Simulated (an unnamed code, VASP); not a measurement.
CdS in VASP and in the unnamed code

```xyz
4
Lattice="4.2859 0.0000 0.0000 -2.1430 3.7117 0.0000 0.0000 0.0000 6.5054" Properties=species:S:1:pos:R:3 pbc="T T T"
Cd    0.0000    2.4745   -0.0430
Cd    2.1430    1.2372    3.2097
S     0.0000    2.4745    2.4956
S     2.1430    1.2372    5.7483
```

Change from the starting cell: strained cell.

Alike in both runs: task relaxation of the atoms; functional PBEsol; k mesh 6 × 6 × 4; occupations gaussian, width 0.02 eV; no spin polarisation.

|  | VASP | unnamed code |
| --- | --- | --- |
| version | VASP 6.6.1 | unnamed code |
| potentials or method | VASP PAW PBE potentials, release 64 (Cd, S) | scalar-relativistic, plane waves, PAW |
| plane-wave cutoff (eV) | 450 | 420 |
| valence electrons in the cell | 36 | 52 |

|  | VASP | unnamed code | unnamed code less VASP |
| --- | --- | --- | --- |
| gap on the k mesh at the Fermi level, each at its own relaxed structure (eV) | 0.95 | 0.95 | +0.001 |

VASP's potentials were made for PBE, not for PBEsol, and the unnamed code warns of the same on its side. VASP's potentials hold 36 valence electrons a cell and the unnamed code's 52, so a difference there can come from the potentials and not from the codes. The unnamed code's warnings: stress scf threshold loose.

How long it took:

- unnamed code: 9.2 s of wall time on 8 threads of an AMD EPYC 7571, started by `dft run input.yaml --threads 8 --pin off --max-ram 22528MiB --backend cpu --events-out ev --progress --plain --runs-dir out`.

Each run was timed once on a host shared with other jobs, which can slow it. The unnamed code's time covers its whole relaxation, of 4 steps. The unnamed code was a development build.
